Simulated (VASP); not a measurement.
# Ir in VASP: notebook, part 2 of 3

VASP 6.6.1. Earlier steps stand in the parts before.

### 3 Single point, PBEsol

INCAR reads:

```
SYSTEM = Ir
PREC = Accurate ; ENCUT = 520
EDIFF = 1E-6 ; ISMEAR = 0
SIGMA = 0.1 ; LREAL = .False.
LASPH = .True. ; NELM = 100
ALGO = Fast ; ISIF = 2
LWAVE = .False. ; LCHARG = .True.
LDIPOL = .True. ; IDIPOL = 3
DIPOL = 0.5 0.5 0.500 ; GGA = PS
LELF = .True. ; LVHAR = .True.
LVACPOTAV = .True. ; NBANDS = 30
```

KPOINTS reads:

```
regular mesh
0
Gamma
  15 15 1
  0 0 0
```

POSCAR reads:

```
Ir
1.0
    2.7083818992      0.0000000000      0.0000000000
   -1.3541909496      2.3455275278      0.0000000000
    0.0000000000      0.0000000000     11.8455382420
Ir
5
Direct
    0.6666666667      0.3333333333      0.1266299571
    0.3333333333      0.6666666667      0.3133149786
    0.0000000000      0.0000000000      0.5000000000
    0.6666666667      0.3333333333      0.6866850214
    0.3333333333      0.6666666667      0.8733700429
```

Potentials or basis: VASP PAW PBE potentials, release 64 (Ir).

On the command line:

```sh
cat potpaw_PBE.64/Ir/POTCAR > POTCAR
mpirun -np 1 vasp_std > vasp.out
```

OUTCAR:

```text
SYSTEM = Ir
   PREC = Accurate
   ENCUT = 520
   EDIFF = 1E-6
   ISMEAR = 0
   LREAL = .False.
   LASPH = .True.
   NELM = 100
   ISIF = 2
   GGA = PS

 ion  position               nearest neighbor table
   1  0.667  0.333  0.127-   2 2.71   2 2.71   2 2.71   5 3.38   5 3.38   5 3.38
   2  0.333  0.667  0.313-   3 2.71   3 2.71   3 2.71   1 2.71   1 2.71   1 2.71
   3  0.000  0.000  0.500-   2 2.71   4 2.71   2 2.71   4 2.71   4 2.71   2 2.71
   4  0.667  0.333  0.687-   3 2.71   3 2.71   3 2.71   5 2.71   5 2.71   5 2.71
   5  0.333  0.667  0.873-   4 2.71   4 2.71   4 2.71   1 3.38   1 3.38   1 3.38

  LATTYP: Found a hexagonal cell.
 ALAT       =     2.7083818992
 C/A-ratio  =     4.3736587685

  Lattice vectors:

 A1 = (   2.7083818992,   0.0000000000,   0.0000000000)
 A2 = (  -1.3541909496,   2.3455275278,   0.0000000000)
 A3 = (   0.0000000000,   0.0000000000,  11.8455382420)

Analysis of symmetry for initial positions (statically):
=====================================================================
 Subroutine PRICEL returns:
 Original cell was already a primitive cell.

 Routine SETGRP: Setting up the symmetry group for a
 hexagonal supercell.

 Subroutine GETGRP returns: Found 12 space group operations
 (whereof 12 operations were pure point group operations)
 out of a pool of 24 trial point group operations.

The static configuration has the point symmetry D_3d.

Analysis of symmetry for dynamics (positions and initial velocities):
=====================================================================
 Subroutine PRICEL returns:
 Original cell was already a primitive cell.

 Routine SETGRP: Setting up the symmetry group for a
 hexagonal supercell.

 Subroutine GETGRP returns: Found 12 space group operations
 (whereof 12 operations were pure point group operations)
 out of a pool of 24 trial point group operations.

[... 129 lines left out ...]
  Thomas-Fermi vector in A             =   2.504239
   LORBIT       =      0    0 simple, 1 ext, 2 COOP (PROOUT), +10 PAW based schemes
   GGA     = PS    functional components
   LHFCALC =     F    Hartree Fock is set to
   AEXX    =    0.0000 exact exchange contribution
   IVDW    =     0    specifies the selected vdW correction
   LEPSILON=     F    determine dielectric tensor
   LRPA    =     F    only Hartree local field effects (RPA)
 non-spin polarized calculation
 RMM-DIIS sequential band-by-band and
 Gauss-broadening in eV      SIGMA  =   0.10
  energy-cutoff  :      520.00
  volume of cell :       75.25
 maximum number of plane-waves:      2055
   NGX = 11   NGY = 11   NGZ = 45

 dipolmoment           0.000000      0.000000      0.000000 electrons x Angstroem

 number of electron      45.0000002 magnetization

 dipolmoment           0.000000      0.000000     -0.000000 electrons x Angstroem

 Free energy of the ion-electron system (eV)
  ---------------------------------------------------
  ext. energy  EPLUGINS =         0.00000000
  ---------------------------------------------------
  free energy    TOTEN  =       -47.89798597 eV

  energy without entropy =      -47.87038222  energy(sigma->0) =      -47.88418410

 E-fermi :   9.3266     XC(G=0): -13.6772

 val. band max:        9.3142271078   @ k =   0.3333   0.0000   0.0000
 cond. band min:       9.3268582768   @ k =   0.2667   0.0667   0.0000
 fundamental gap:      0.0126311690
 Fermi energy:         9.3265969129

 k-point     1 :       0.0000    0.0000    0.0000
  band No.  band energies     occupation
      1      -1.6951      2.00000
      2      -0.4795      2.00000
      3       0.3822      2.00000
      4       1.1146      2.00000
      5       1.4073      2.00000
      6       4.7470      2.00000
[... 781 lines left out ...]
     29      14.5888      0.00000
     30      15.0274      0.00000

 [... further k-points ...]

------------------------ aborting loop because EDIFF is reached ----------------------------------------

  FORCE on cell =-STRESS in cart. coord.  units (eV):
  Direction    XX          YY          ZZ          XY          YZ          ZX
  --------------------------------------------------------------------------------------
  -------------------------------------------------------------------------------------
  Total       -2.0683201     -2.0683201     -7.8627044      0.0000000      0.0000000      0.0000000
  in kB      -44.0375440    -44.0375440   -167.4084195      0.0000000      0.0000000      0.0000000
  external PRESSURE =     -85.1611692 kB  Pullay stress =       0.0000000 kB

 VOLUME and BASIS-vectors are now :
 -----------------------------------------------------------------------------
  energy-cutoff  :      520.00
  volume of cell :       75.25
      direct lattice vectors                 reciprocal lattice vectors
     2.708381899  0.000000000  0.000000000     0.369224148  0.213171661  0.000000000
    -1.354190950  2.345527528  0.000000000     0.000000000  0.426343323  0.000000000
     0.000000000  0.000000000 11.845538242     0.000000000  0.000000000  0.084419971

 POSITION                                       TOTAL-FORCE (eV/Angst)
 -----------------------------------------------------------------------------------
      1.35419      0.78184      1.50000         0.000000     -0.000000     -0.814257
     -0.00000      1.56369      3.71138        -0.000000      0.000000     -0.558916
      0.00000      0.00000      5.92277        -0.000000      0.000000     -0.000000
      1.35419      0.78184      8.13415         0.000000     -0.000000      0.558916
     -0.00000      1.56369     10.34554        -0.000000      0.000000      0.814257
 -----------------------------------------------------------------------------------
    total drift:                                0.000000      0.000000     -0.000000

  FREE ENERGIE OF THE ION-ELECTRON SYSTEM (eV)
  ---------------------------------------------------
  free  energy   TOTEN  =       -47.8979859717 eV

  energy  without entropy=      -47.8703822198  energy(sigma->0) =      -47.88418410
```

OSZICAR:

```text
N       E                     dE             d eps       ncg     rms          rms(c)
DAV:   1     0.471974362507E+03    0.47197E+03   -0.19890E+04  1620   0.148E+03
DAV:   2    -0.215664484924E+02   -0.49354E+03   -0.46776E+03  1638   0.452E+02
DAV:   3    -0.501427518227E+02   -0.28576E+02   -0.25935E+02  2010   0.114E+02
DAV:   4    -0.511241983346E+02   -0.98145E+00   -0.97035E+00  1780   0.225E+01
DAV:   5    -0.511482267375E+02   -0.24028E-01   -0.24014E-01  1904   0.271E+00    0.331E+01
RMM:   6    -0.487401910463E+02    0.24080E+01   -0.44247E+00  1643   0.189E+01    0.152E+01
RMM:   7    -0.578384144339E+02   -0.90982E+01   -0.97097E+00  2005   0.184E+01    0.325E+01
RMM:   8    -0.488125833668E+02    0.90258E+01   -0.27130E+00  1705   0.131E+01    0.711E+00
RMM:   9    -0.480084583087E+02    0.80413E+00   -0.13106E+00  1728   0.704E+00    0.332E+00
RMM:  10    -0.479024919501E+02    0.10597E+00   -0.38202E-01  1790   0.427E+00    0.132E+00
RMM:  11    -0.478976641585E+02    0.48278E-02   -0.10196E-01  1869   0.171E+00    0.497E-01
RMM:  12    -0.478984036752E+02   -0.73952E-03   -0.15338E-02  1874   0.614E-01    0.424E-01
RMM:  13    -0.478982891533E+02    0.11452E-03   -0.29514E-03  1987   0.302E-01    0.218E-01
RMM:  14    -0.478980006980E+02    0.28846E-03   -0.83449E-04  1903   0.134E-01    0.835E-02
RMM:  15    -0.478980005918E+02    0.10619E-06   -0.17233E-04  2113   0.698E-02    0.497E-02
RMM:  16    -0.478979873912E+02    0.13201E-04   -0.42674E-05  1875   0.279E-02    0.258E-02
RMM:  17    -0.478979863562E+02    0.10350E-05   -0.10138E-05  1575   0.160E-02    0.870E-03
RMM:  18    -0.478979859717E+02    0.38452E-06   -0.17945E-06   990   0.909E-03
   1 F= -.47897986E+02 E0= -.47884184E+02  d E =-.276038E-01
```

stdout:

```text
POSCAR found type information on POSCAR Ir
 POSCAR found :  1 types and       5 ions
 scaLAPACK will be used
 -----------------------------------------------------------------------------
|                                                                             |
[... 73 lines left out ...]
|     field-free region was found. Please increase the size of  your cell     |
|     in the dimension of the dipole correction to obtain accurate            |
|     workfunction values.                                                    |
|                                                                             |
 -----------------------------------------------------------------------------
```

It took 76 s on 1 thread of Intel Xeon Platinum 8259CL at 2.50GHz (Skylake/Cascade Lake), shared host; peak memory 0.2 GiB.

What came out:

* Free energy: -47.8980 eV
* Largest force: 0.814 eV/Å
* Band gap on the k mesh: zero (an odd number of electrons rules out a gap without spin polarisation)

Forces on the atoms (eV/Å):
```
Ir   0.000  0.000 -0.814
Ir   0.000  0.000 -0.559
Ir   0.000  0.000  0.000
Ir   0.000  0.000  0.559
Ir   0.000  0.000  0.814
```

Caveat: the k points lie up to 0.53 Å⁻¹ apart, too coarse for converged energies and pressures of a metal; the PAW data sets were made with another functional, which shifts forces and pressure a little; spin-orbit coupling is left out, which moves the levels of the heavy elements.

### 4 Single point, PBEsol

INCAR reads:

```
  ALGO = Fast
  DIPOL = 0.5 0.5 0.500
  EDIFF = 1E-6
  ENCUT = 520
  GGA = PS
  IDIPOL = 3
  ISIF = 2
  ISMEAR = 0
  LASPH = T
  LCHARG = T
  LDIPOL = T
  LELF = T
  LREAL = F
  LVACPOTAV = T
  LVHAR = T
  LWAVE = F
  NBANDS = 30
  NELM = 100
  PREC = Accurate
  SIGMA = 0.1
```

KPOINTS reads:

```
k-points
0
Gamma
  15 15 1
```

POSCAR reads:

```
Ir
1.0
    2.7083818992      0.0000000000      0.0000000000
   -1.3541909496      2.3455275278      0.0000000000
    0.0000000000      0.0000000000     13.8455382420
Ir
5
Direct
    0.6666666667      0.3333333333      0.1805635835
    0.3333333333      0.6666666667      0.3402817917
    0.0000000000      0.0000000000      0.5000000000
    0.6666666667      0.3333333333      0.6597182083
    0.3333333333      0.6666666667      0.8194364165
```

Potentials or basis: VASP PAW PBE potentials, release 64 (Ir).

On the command line:

```sh
cat potpaw_PBE.64/Ir/POTCAR > POTCAR
mpirun -np 1 vasp_std > vasp.out
```

OUTCAR:

```text
EDIFF = 1E-6
   ENCUT = 520
   GGA = PS
   ISIF = 2
   ISMEAR = 0
   LASPH = T
   LREAL = F
   NELM = 100
   PREC = Accurate

 ion  position               nearest neighbor table
   1  0.667  0.333  0.181-   2 2.71   2 2.71   2 2.71
   2  0.333  0.667  0.340-   1 2.71   1 2.71   1 2.71   3 2.71   3 2.71   3 2.71
   3  0.000  0.000  0.500-   2 2.71   4 2.71   2 2.71   4 2.71   4 2.71   2 2.71
[... 1001 lines left out ...]
  --------------------------------------------------------------------------------------
  -------------------------------------------------------------------------------------
  Total       -4.4698832     -4.4698832     -2.7865309      0.0000000      0.0000000      0.0000000
  in kB      -81.4228831    -81.4228831    -50.7591299      0.0000000      0.0000000      0.0000000
  external PRESSURE =     -71.2016321 kB  Pullay stress =       0.0000000 kB

 VOLUME and BASIS-vectors are now :
 -----------------------------------------------------------------------------
  energy-cutoff  :      520.00
  volume of cell :       87.95
      direct lattice vectors                 reciprocal lattice vectors
     2.708381899  0.000000000  0.000000000     0.369224148  0.213171661  0.000000000
    -1.354190950  2.345527528  0.000000000     0.000000000  0.426343323  0.000000000
     0.000000000  0.000000000 13.845538242     0.000000000  0.000000000  0.072225433

 POSITION                                       TOTAL-FORCE (eV/Angst)
 -----------------------------------------------------------------------------------
      1.35419      0.78184      2.50000        -0.000000      0.000000      0.451677
     -0.00000      1.56369      4.71138        -0.000000      0.000000     -0.386709
      0.00000      0.00000      6.92277         0.000000      0.000000      0.000000
      1.35419      0.78184      9.13415         0.000000     -0.000000      0.386709
     -0.00000      1.56369     11.34554         0.000000     -0.000000     -0.451677
 -----------------------------------------------------------------------------------
    total drift:                                0.000000     -0.000000      0.000000

  FREE ENERGIE OF THE ION-ELECTRON SYSTEM (eV)
  ---------------------------------------------------
  free  energy   TOTEN  =       -46.9979566918 eV

  energy  without entropy=      -46.9721054945  energy(sigma->0) =      -46.98503109
```

OSZICAR:

```text
N       E                     dE             d eps       ncg     rms          rms(c)
DAV:   1     0.474519591759E+03    0.47452E+03   -0.19844E+04  1620   0.145E+03
DAV:   2    -0.191314910976E+02   -0.49365E+03   -0.46441E+03  1656   0.442E+02
DAV:   3    -0.489914844141E+02   -0.29860E+02   -0.27444E+02  2084   0.114E+02
DAV:   4    -0.501625148055E+02   -0.11710E+01   -0.11570E+01  1878   0.241E+01
DAV:   5    -0.501901308989E+02   -0.27616E-01   -0.27600E-01  2012   0.283E+00    0.324E+01
RMM:   6    -0.478563744537E+02    0.23338E+01   -0.45946E+00  1680   0.191E+01    0.152E+01
RMM:   7    -0.608561700770E+02   -0.13000E+02   -0.14601E+01  2168   0.203E+01    0.345E+01
RMM:   8    -0.481323823277E+02    0.12724E+02   -0.37668E+00  1766   0.138E+01    0.828E+00
RMM:   9    -0.471097131412E+02    0.10227E+01   -0.20719E+00  1780   0.810E+00    0.381E+00
RMM:  10    -0.470084761484E+02    0.10124E+00   -0.56375E-01  1816   0.509E+00    0.172E+00
RMM:  11    -0.469956710897E+02    0.12805E-01   -0.13577E-01  1851   0.196E+00    0.530E-01
RMM:  12    -0.469985676590E+02   -0.28966E-02   -0.25129E-02  1950   0.775E-01    0.501E-01
RMM:  13    -0.469984823406E+02    0.85318E-04   -0.46156E-03  1954   0.396E-01    0.312E-01
RMM:  14    -0.469979788625E+02    0.50348E-03   -0.16620E-03  1928   0.191E-01    0.146E-01
RMM:  15    -0.469979854320E+02   -0.65695E-05   -0.37993E-04  1889   0.125E-01    0.932E-02
RMM:  16    -0.469979557323E+02    0.29700E-04   -0.15301E-04  2000   0.518E-02    0.418E-02
RMM:  17    -0.469979570765E+02   -0.13442E-05   -0.28834E-05  1993   0.284E-02    0.135E-02
RMM:  18    -0.469979566918E+02    0.38466E-06   -0.75480E-06  1295   0.138E-02
   1 F= -.46997957E+02 E0= -.46985031E+02  d E =-.258512E-01
```

It took 89 s on 1 thread of Intel Xeon Platinum 8259CL at 2.50GHz (Skylake/Cascade Lake), shared host; peak memory 0.22 GiB.

Results:

```yaml
Free_energy: -46.9980 eV
Largest_force: 0.452 eV/Å
Band_gap_on_the_k_mesh: zero (an odd number of electrons rules out a gap without spin polarisation)
```

Forces in eV/Å, atoms in the order of the input:
```
Ir   0.000  0.000  0.452
Ir   0.000  0.000 -0.387
Ir   0.000  0.000  0.000
Ir   0.000  0.000  0.387
Ir   0.000  0.000 -0.452
```

Levels at points of the mesh, in eV from the Fermi level:
```
           k point  band 18  band 19  band 20  band 21  band 22  band 23  band 24  band 25  band 26  band 27
(0.00, 0.00, 0.00)    -2.98    -2.59    -1.22    -1.22    -1.06    -1.06    -1.02    -0.47    -0.47     0.34
```

Caveat: the k points lie up to 0.45 Å⁻¹ apart, too coarse for converged energies and pressures of a metal; the PAW data sets were made with another functional, which shifts forces and pressure a little; spin-orbit coupling is left out, which moves the levels of the heavy elements.

### 5 Single point, PBEsol

INCAR reads:

```
SYSTEM = Ir
ALGO = Fast
DIPOL = 0.5 0.5 0.500
EDIFF = 1E-7
ENCUT = 520
GGA = PS
IDIPOL = 3
ISIF = 2
ISMEAR = 0
LASPH = .TRUE.
LCHARG = .FALSE.
LDIPOL = .TRUE.
LREAL = .FALSE.
LWAVE = .FALSE.
NBANDS = 30
NELM = 60
PREC = Accurate
SIGMA = 0.1
```

KPOINTS reads:

```
k-points
0
G
  15 15 1
  0 0 0
```

POSCAR reads:

```
Ir
1.0
    2.7083818992      0.0000000000      0.0000000000
   -1.3541909496      2.3455275278      0.0000000000
    0.0000000000      0.0000000000     23.8455382420
Ir
5
Direct
    0.6666666667      0.3333333333      0.3145242487
    0.3333333333      0.6666666667      0.4072621243
    0.0000000000      0.0000000000      0.5000000000
    0.6666666667      0.3333333333      0.5927378757
    0.3333333333      0.6666666667      0.6854757513
```

Potentials or basis: VASP PAW PBE potentials, release 64 (Ir).

On the command line:

```sh
cat potpaw_PBE.64/Ir/POTCAR > POTCAR
mpirun -np 1 vasp_std > vasp.out
```

OUTCAR:

```text
SYSTEM = Ir
   EDIFF = 1E-7
   ENCUT = 520
   GGA = PS
   ISIF = 2
   ISMEAR = 0
   LASPH = .TRUE.
   LREAL = .FALSE.
   NELM = 60
   PREC = Accurate

 ion  position               nearest neighbor table
   1  0.667  0.333  0.315-   2 2.71   2 2.71   2 2.71
   2  0.333  0.667  0.407-   1 2.71   1 2.71   1 2.71   3 2.71   3 2.71   3 2.71
   3  0.000  0.000  0.500-   2 2.71   4 2.71   2 2.71   4 2.71   4 2.71   2 2.71
   4  0.667  0.333  0.593-   5 2.71   5 2.71   5 2.71   3 2.71   3 2.71   3 2.71
   5  0.333  0.667  0.685-   4 2.71   4 2.71   4 2.71

  LATTYP: Found a hexagonal cell.
 ALAT       =     2.7083818992
[... 1001 lines left out ...]
  -------------------------------------------------------------------------------------
  Total       -4.5948593     -4.5948593     -2.5992463      0.0000000      0.0000000     -0.0000000
  in kB      -48.5987652    -48.5987652    -27.4916271      0.0000000      0.0000000     -0.0000000
  external PRESSURE =     -41.5630525 kB  Pullay stress =       0.0000000 kB

 VOLUME and BASIS-vectors are now :
 -----------------------------------------------------------------------------
  energy-cutoff  :      520.00
  volume of cell :      151.48
      direct lattice vectors                 reciprocal lattice vectors
     2.708381899  0.000000000  0.000000000     0.369224148  0.213171661  0.000000000
    -1.354190950  2.345527528  0.000000000     0.000000000  0.426343323  0.000000000
     0.000000000  0.000000000 23.845538242     0.000000000  0.000000000  0.041936566

 POSITION                                       TOTAL-FORCE (eV/Angst)
 -----------------------------------------------------------------------------------
      1.35419      0.78184      7.50000        -0.000000      0.000000      0.484809
     -0.00000      1.56369      9.71138        -0.000000      0.000000     -0.390322
      0.00000      0.00000     11.92277        -0.000000      0.000000      0.000000
      1.35419      0.78184     14.13415        -0.000000     -0.000000      0.390322
     -0.00000      1.56369     16.34554         0.000000      0.000000     -0.484809
 -----------------------------------------------------------------------------------
    total drift:                               -0.000000     -0.000000      0.000000

  FREE ENERGIE OF THE ION-ELECTRON SYSTEM (eV)
  ---------------------------------------------------
  free  energy   TOTEN  =       -46.9887309027 eV

  energy  without entropy=      -46.9630439115  energy(sigma->0) =      -46.97588741

 vacuum level on the upper side and lower side of the slab         7.314         7.314
```

stdout:

```text
POSCAR found type information on POSCAR Ir
 POSCAR found :  1 types and       5 ions
 scaLAPACK will be used
 -----------------------------------------------------------------------------
|                                                                             |
|                                                                             |
|     You enforced a specific xc type in the INCAR file but a different       |
|     I HOPE YOU KNOW WHAT YOU ARE DOING!                                     |
|                                                                             |
 -----------------------------------------------------------------------------

 LDA part: xc-table for (Slater+PW92), standard interpolation
 POSCAR, INCAR and KPOINTS ok, starting setup
 FFT: planning ... GRIDC
 FFT: planning ... GRID_SOFT
 FFT: planning ... GRID
 WAVECAR not read
 entering main loop
```

Wall time 3.7 min (1 thread of Intel Xeon Platinum 8259CL at 2.50GHz (Skylake/Cascade Lake), shared host); peak memory 0.3 GiB.

Results:

```yaml
Free_energy: -46.9887 eV
Largest_force: 0.485 eV/Å
Band_gap_on_the_k_mesh: zero (an odd number of electrons rules out a gap without spin polarisation)
```

Forces in eV/Å, atoms in the order of the input:
```
Ir   0.000  0.000  0.485
Ir   0.000  0.000 -0.390
Ir   0.000  0.000  0.000
Ir   0.000  0.000  0.390
Ir   0.000  0.000 -0.485
```

Caveat: the PAW data sets were made with another functional, which shifts forces and pressure a little; spin-orbit coupling is left out, which moves the levels of the heavy elements.

(Part 2 of 3 ends here.)
